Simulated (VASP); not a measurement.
Input of a VASP 6.6.1 run:

File INCAR:

```
PREC = Accurate
ENCUT = 520
EDIFF = 1E-6
ISMEAR = 0
SIGMA = 0.1
LREAL = F
LASPH = T
NELM = 150
ALGO = Normal
ISIF = 2
LWAVE = F
LCHARG = T
ISPIN = 2
MAGMOM = 0.7 0.7 0.7
LORBIT = 11
LMAXMIX = 4
GGA = CA
LELF = T
LVHAR = T
NBANDS = 26
```

File KPOINTS:

```
regular mesh
0
Gamma
  9 9 17
```

Contents of POSCAR:

```
Ni
1.0
    4.1210457421      0.0000000000     -0.0013638412
   -2.0605228711      3.5689304983      0.0006819206
   -1.3743500035      0.0000000000      1.9991414273
Ni
3
Direct
    0.3333333333      0.6666666667      0.0000000000
    0.0000000000      0.0000000000      0.0000000000
    0.6666666667      0.3333333333      0.0000000000
```

Potentials or basis: VASP PAW LDA potentials, release 64 (Ni).

Run with:

```console
$ cat potpaw_LDA.64/Ni/POTCAR > POTCAR
$ mpirun -np 1 vasp_std > vasp.out
```

Q: Predict the pressure.

A: 6.2 GPa.

Q: What does it give for the net moment?

A: 1.65 μB per cell.

Q: Estimate the site moments.

A: Ni +0.55 μB.

Stress tensor (GPa, compression positive):
```
 9.42  0.00  0.06
 0.00  9.48  0.00
 0.06  0.00 -0.21
```

Caveat: the stress differs along the axes, from -0 to 9 GPa.

Cost: the LDA single point behind this (3 atoms in its input) needed 4 min on one MPI rank of AMD EPYC 9R45 (Zen 5). The host was shared with other jobs.
